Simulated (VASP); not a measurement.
Ta4S, 5 atoms in the cell. The cell holds a slab with vacuum, 5 atoms: a = 3.319 Å, b = 3.319 Å, c = 20.300 Å, α = 90.00°, β = 90.00°, γ = 90.00°. 

| Property | Result |
| --- | --- |
| Program | VASP 6.6.1 |
| Task | relaxation of the atoms |
| Functional | PBE |
| Potentials or basis | VASP PAW PBE potentials, release 64 (Ta_pv, S) |
| Cutoff | 520 eV |
| k mesh | 8 × 8 × 1 |
| Occupations | gaussian, width 0.1 eV |
| Spin | no spin polarisation |
| Dipole correction | yes |
| Atoms held fixed (from 0) | [0, 1, 2, 3] |
| Further INCAR settings | ALGO = Fast; EDIFF = 1e-06; IBRION = 2; EDIFFG = -0.025; NSW = 36 |
| Atoms held along some axes (from 0) | atom 4 along a and b |

Potentials or basis: VASP PAW PBE potentials, release 64 (Ta_pv, S).

Launch:

```console
$ cat potpaw_PBE.64/Ta_pv/POTCAR potpaw_PBE.64/S/POTCAR > POTCAR
$ mpirun -np 1 vasp_std > vasp.out
```

Hardware: 1 thread of Oxide Virtual Turin-like Processor, on a shared host.

Problem. Estimate the wall time of this run.

Solution. It took 13 min on 1 thread of Oxide Virtual Turin-like Processor, with other jobs on the host, peak memory 0.42 GiB. Counts: scf iterations 62, k points 25, ion steps 3.
